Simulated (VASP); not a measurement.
**BaTiO3: single point with LDA**

The system is BaTiO3.

```
Ba Ti O
1.0
     4.05872    0.00000    0.00000
     0.00000    4.05872    0.00000
     0.00000    0.00000    4.05872
Ba Ti O
1 1 3
Cartesian
  2.0294 2.0294 2.0294
  0.0000 0.0000 0.0000
  2.0294 0.0000 0.0000
  0.0000 2.0294 0.0000
  0.0000 0.0000 2.0294
```

```json
{
 "Program": "VASP 6.6.1",
 "Task": "single point",
 "Functional": "LDA",
 "Potentials or basis": "VASP PAW LDA potentials, release 64 (Ba_sv, Ti_sv, O_h)",
 "Cutoff": "1340 eV",
 "k mesh": "6 × 6 × 6",
 "Occupations": "gaussian, width 0.01 eV",
 "Spin": "no spin polarisation",
 "Dipole correction": "no",
 "Further INCAR settings": "ALGO = Normal; EDIFF = 1e-06; NBANDS = 28"
}
```

```
Pressure               : -13.1 GPa
Band gap on the k mesh : 1.58 eV (least direct gap 1.76 eV)
```

Levels at points of the mesh, in eV from the valence-band top:
| k point | band 16 | band 17 | band 18 | band 19 | band 20 | band 21 | band 22 | band 23 | band 24 | band 25 |
| --- | --- | --- | --- | --- | --- | --- | --- | --- | --- | --- |
| (0.00, 0.00, 0.00) | -1.05 | -1.05 | -0.18 | -0.18 | -0.18 | 1.58 | 1.58 | 1.58 | 3.67 | 3.67 |
| (0.50, 0.00, 0.00) | -1.85 | -1.81 | -1.81 | -0.72 | -0.72 | 1.73 | 3.26 | 3.26 | 3.67 | 5.57 |
| (0.50, 0.50, 0.00) | -2.61 | -1.74 | -0.89 | -0.89 | -0.09 | 3.26 | 3.26 | 3.65 | 4.46 | 7.26 |
| (0.50, 0.50, 0.50) | -2.42 | -2.42 | 0.00 | 0.00 | 0.00 | 3.89 | 3.89 | 3.89 | 6.47 | 6.47 |

It took 2 min on 1 thread of AMD EPYC 7R13 Processor (Zen 3), on a shared host, peak memory 0.35 GiB.

Caveat: the cell stands under tension; spin-orbit coupling is left out, which moves the levels of the heavy elements. As with any semilocal functional, this LDA gap is likely too small.
